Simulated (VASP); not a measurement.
**YN: single point with PBE**

The system is YN.

```
Y N
1.0
     3.35479    0.00000    0.00000
    -1.67739    2.90533    0.00000
     0.00000    0.00000    3.05255
Y N
1 1
Direct
  0.33333 0.66667 0.50000
  0.66667 0.33333 0.00000
```

```yaml
Program: VASP 6.6.1
Task: single point
Functional: PBE
Potentials_or_basis: VASP PAW PBE potentials, release 64 (Y_sv, N)
Cutoff: 520 eV
k_mesh: 12 × 12 × 12
Occupations: gaussian, width 0.01 eV
Spin: no spin polarisation
```

```yaml
Pressure: -0.1 GPa
Band_gap_on_the_k_mesh: 0.09 eV, direct
```

Levels at points of the mesh, in eV from the valence-band top:
| k point | band 4 | band 5 | band 6 | band 7 | band 8 | band 9 | band 10 | band 11 | band 12 | band 13 |
| --- | --- | --- | --- | --- | --- | --- | --- | --- | --- | --- |
| (0.00, 0.00, 0.00) | -21.17 | -13.27 | -1.64 | -1.64 | -0.02 | 0.10 | 3.03 | 5.77 | 5.77 | 6.89 |
| (0.50, 0.00, 0.00) | -21.04 | -12.00 | -3.82 | -1.16 | -0.65 | 0.35 | 5.33 | 6.21 | 7.00 | 7.21 |
| (0.00, 0.00, 0.50) | -21.27 | -11.50 | -4.46 | -1.06 | -1.06 | 3.17 | 3.17 | 4.96 | 5.12 | 5.12 |
| (0.50, 0.00, 0.50) | -21.45 | -12.31 | -3.20 | -2.50 | -2.33 | 2.64 | 5.42 | 7.20 | 8.01 | 8.49 |

It took 62 s on 1 thread of AMD EPYC 7R43 64-Core Processor (Zen 3) (shared host), peak memory 0.17 GiB.

A k mesh can miss the band edges.
